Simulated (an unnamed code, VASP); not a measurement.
One calculation of TiH5, two programs

INCAR

```
SYSTEM = TiH5
PREC     = Accurate       ! precision mode
ENCUT    = 500            ! plane-wave cutoff, eV
EDIFF    = 1E-6           ! SCF threshold, eV
ISMEAR   = 0              ! smearing method
SIGMA    = 0.1            ! smearing width, eV
LREAL    = .False.        ! projectors in reciprocal space
LASPH    = .True.         ! aspherical terms in the spheres
NELM     = 200            ! most SCF steps
ALGO     = Normal         ! electronic algorithm
ISIF     = 2              ! what is computed and relaxed
LWAVE    = .False.        ! write WAVECAR
LCHARG   = .False.        ! write CHGCAR
ISPIN    = 2              ! spin polarisation
MAGMOM   = 1 0 0 0 0 0    ! initial moments
LORBIT   = 11             ! projections on sites
LMAXMIX  = 4              ! l up to which the mixer works
GGA      = PE             ! functional
NBANDS   = 22             ! bands
GGA_COMPAT= .False.
```

File KPOINTS:

```
Automatic mesh
0
Gamma
  6 6 6
  0 0 0
```

File POSCAR:

```
TiH5
1.0
    0.0000000000      2.4297988358      2.4297988358
    2.4297988358      0.0000000000      2.4297988358
    2.4297988358      2.4297988358      0.0000000000
Ti H
1 5
Direct
    0.0000000000      0.0000000000      0.0000000000
    0.2500000000      0.2500000000      0.2500000000
    0.6267407700      0.6267407700      0.6267407700
    0.1197776900      0.6267407700      0.6267407700
    0.6267407700      0.1197776900      0.6267407700
    0.6267407700      0.6267407700      0.1197776900
```

Input for the unnamed code:

```yaml
crystal:
  lattice:
    - [0.0, 2.4297988358, 2.4297988358]
    - [2.4297988358, 0.0, 2.4297988358]
    - [2.4297988358, 2.4297988358, 0.0]
  atoms:
    - { symbol: Ti, position: [0.0, 0.0, 0.0], spin: 1.0 }
    - { symbol: H, position: [0.25, 0.25, 0.25] }
    - { symbol: H, position: [0.62674077, 0.62674077, 0.62674077] }
    - { symbol: H, position: [0.11977769, 0.62674077, 0.62674077] }
    - { symbol: H, position: [0.62674077, 0.11977769, 0.62674077] }
    - { symbol: H, position: [0.62674077, 0.62674077, 0.11977769] }
basis:
  ecutwfc: 420
kpoints:
  mp_grid: { grid: [6, 6, 6] }
hamiltonian:
  xc: pbe
scf:
  occupations: { method: gaussian, width: 0.1 }
  lower_state_search: "off"
output:
  forces: true
  stress: true
  eigenvalues: true
  populations: true
magnetization:
  spin_polarized: true
```

Change from the starting cell: species swapped into the ZrCu5 type (F-43m, No. 216).

Alike in both runs: task single point; functional PBE; k mesh 6 × 6 × 6; occupations gaussian, width 0.1 eV; collinear spin.

|  | VASP | unnamed code |
| --- | --- | --- |
| version | VASP 6.6.1 | unnamed code |
| potentials or method | VASP PAW PBE potentials, release 64 (Ti_sv, H) | scalar-relativistic, plane waves, PAW |
| plane-wave cutoff (eV) | 500 | 420 |
| valence electrons in the cell | 17 | 17 |

```tsv
	VASP	unnamed code	unnamed code less VASP
gap on the k mesh at the Fermi level (eV)	none	none	-
pressure (GPa)	-0.6	-0.3	+0.27
rms of the force components (eV/Å)	0.008	0.008	+0.0004
net moment per atom (μB)	0.00	0.00	0.000
```

Atom by atom the forces differ by 0.000 eV/Å (rms over components). A gap of «none» marks a metal or a gap that the smearing closes. The unnamed code's warnings: seeded moment not kept.

The k mesh is coarse, so the values compare programs but aren't converged.

Time and hardware:

- unnamed code: 2.9 s of wall time on 1 thread of an Intel Xeon Platinum 8488C (Sapphire Rapids), started by `dft run input.yaml --threads 1 --pin off --max-ram 2560MiB --backend cpu --events-out ev --progress --plain --runs-dir out`.

Each run was timed once on a host shared with other jobs, which can slow it. A run may also have computed things that aren't shown. The unnamed code was a development build. These times show the scale of the cost.
